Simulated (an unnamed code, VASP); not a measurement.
This is a calculation of InSe for VASP 6.6.1.

File INCAR:

```
SYSTEM = InSe
PREC = Accurate
ENCUT = 520
EDIFF = 1E-7
ISMEAR = -1
SIGMA = 0.05
LREAL = .FALSE.
LASPH = .TRUE.
NELM = 60
ALGO = Normal
ISIF = 2
LWAVE = .FALSE.
LCHARG = .FALSE.
GGA = B5
ALDAX = 1.0
AGGAX = 1.0
AGGAC = 1.0
ALDAC = 0.0
IVDW = 13
VDW_S6 = 1.0
VDW_S8 = 2.34076671
VDW_A1 = 0.44488865
VDW_A2 = 4.0933009
NBANDS = 27
```

Contents of KPOINTS:

```
Automatic mesh
0
G
  8 8 8
  0 0 0
```

Contents of POSCAR:

```
InSe
1.0
    2.0132454191      1.1623477847      8.4958956687
   -2.0132454191      1.1623477847      8.4958956687
    0.0000000000     -2.3246955694      8.4958956687
In Se
2 2
Direct
    0.8886000000      0.8886000000      0.8886000000
    0.0000000000      0.0000000000      0.0000000000
    0.1719000000      0.1719000000      0.1719000000
    0.3835000000      0.3835000000      0.3835000000
```

Potentials or basis: VASP PAW PBE potentials, release 64 (In_d, Se).

Command:

```sh
$ cat potpaw_PBE.64/In_d/POTCAR potpaw_PBE.64/Se/POTCAR > POTCAR
$ mpirun -np 1 vasp_std > vasp.out
```

Question: Set up the same calculation for the unnamed code. Potentials there: unnamed-code PAW.

Answer: As run (the cutoff follows the program's own potentials):

File input.yaml:

```yaml
crystal:
  lattice:
    - [2.0132454191, 1.1623477847, 8.4958956687]
    - [-2.0132454191, 1.1623477847, 8.4958956687]
    - [0.0, -2.3246955694, 8.4958956687]
  atoms:
    - { symbol: In, position: [0.8886, 0.8886, 0.8886] }
    - { symbol: In, position: [0.0, 0.0, 0.0] }
    - { symbol: Se, position: [0.1719, 0.1719, 0.1719] }
    - { symbol: Se, position: [0.3835, 0.3835, 0.3835] }
hamiltonian:
  xc: blyp
  pseudopotentials: { kind: paw }
  dispersion: d4
kpoints:
  mp_grid: { grid: [8, 8, 8] }
scf:
  occupations: { method: fermi_dirac, width: 0.05 }
output:
  forces: true
  stress: true
  eigenvalues: true
```

Potentials or basis: unnamed-code PAW.

Command:

```sh
$ dft run input.yaml --threads 2 --pin off --max-ram 5120MiB --backend cpu --events-out ev --progress --plain --runs-dir out
```

Both were run:

|  | VASP | unnamed code | unnamed code less VASP |
| --- | --- | --- | --- |
| gap on the k mesh at the Fermi level (eV) | 0.33 | 0.32 | -0.011 |
| least direct gap on the mesh (eV) | 0.33 | 0.32 | -0.011 |
| pressure (GPa) | 1.1 | 1.0 | -0.13 |
| traceless stress, the component that is largest in VASP (GPa) | -1.57 | -1.56 | +0.004 |
| rms of the force components (eV/Å) | 0.213 | 0.199 | -0.0139 |

VASP's potentials were made for PBE, not for BLYP. Atom by atom the forces differ by 0.014 eV/Å (rms over components). VASP's potentials hold 38 valence electrons a cell and the unnamed code's 58, so a difference there can come from the potentials and not from the codes.

How long it took:

- unnamed code: 20 s of wall time on 2 threads of an Intel Xeon at 2.5 GHz (Skylake/Cascade Lake), started by `dft run input.yaml --threads 2 --pin off --max-ram 5120MiB --backend cpu --events-out ev --progress --plain --runs-dir out`.

Each time is that of a single run on a shared host, so it is rough. A run may also have computed things that aren't shown. The unnamed code was a development build.
